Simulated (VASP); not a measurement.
Crystal: SiO2.

```
CELL_PARAMETERS angstrom
4.40096 0.00000 0.00000
0.00000 4.40096 0.00000
0.00000 0.00000 2.96256
ATOMIC_POSITIONS crystal
Si 0.50000 0.50000 0.50000
Si 0.00000 0.00000 0.00000
O 0.19403 0.80597 0.50000
O 0.80597 0.19403 0.50000
O 0.30597 0.30597 0.00000
O 0.69403 0.69403 0.00000
```

- Program: VASP 6.6.1
- Task: relaxation of cell and atoms
- Functional: PBE
- Potentials or basis: VASP PAW PBE potentials, release 64 (Si, O)
- Cutoff: 600 eV
- k mesh: 6 × 6 × 8
- Occupations: fermi-dirac, width 0.02 eV
- Spin: no spin polarisation

At the start: pressure -37.2 GPa; volume 9.56 Å³/atom.

Problem. How do energy, volume and symmetry change on relaxing?

Solution. Over 12 steps the energy falls by 239.5 meV/atom and the volume is 8.03 Å³/atom (-16.0 %); space group P4_2/mnm (No. 136, to 0.1 Å) before and after.

Step by step:
| step | energy change (eV) | largest force (eV/Å) | pressure (GPa) | volume (Å³) |
| --- | --- | --- | --- | --- |
| 1 | 0.0000 | 0.3848 | -37.24 | 57.38 |
| 2 | 0.1611 | 2.0577 | 75.36 | 40.75 |
| 3 | -1.4175 | 0.2456 | -0.97 | 48.25 |
| 4 | -1.4193 | 0.2769 | 0.49 | 48.03 |
| 5 | -1.4191 | 0.3024 | 1.66 | 47.85 |
| 6 | -1.4323 | 0.2346 | 0.65 | 47.97 |
| 7 | -1.4352 | 0.0790 | 0.94 | 47.94 |
| 8 | -1.4366 | 0.0428 | -0.48 | 48.22 |
| 9 | -1.4366 | 0.0437 | -0.48 | 48.22 |
| 10 | -1.4369 | 0.0333 | 0.21 | 48.16 |
| 11 | -1.4369 | 0.0088 | 0.00 | 48.18 |
| 12 | -1.4370 | 0.0018 | 0.02 | 48.18 |

Final structure:
```
Si O
1.0
     4.22974    0.00000    0.00000
     0.00000    4.22974    0.00000
     0.00000    0.00000    2.69291
Si O
2 4
Direct
  0.50000 0.50000 0.50000
  0.00000 0.00000 0.00000
  0.19329 0.80671 0.50000
  0.80671 0.19329 0.50000
  0.30671 0.30671 0.00000
  0.69329 0.69329 0.00000
```

Caveat: the volume moved by over 15 % at a fixed basis, so the end points are rough.

Time and hardware: the PBE cell relaxation behind this (6 atoms in its input) needed 1.8 min on one MPI rank of Intel Xeon 6975P-C (Granite Rapids). Launch command: `mpirun -np 1 vasp_std > vasp.out`. The host was shared, so the time is rough.
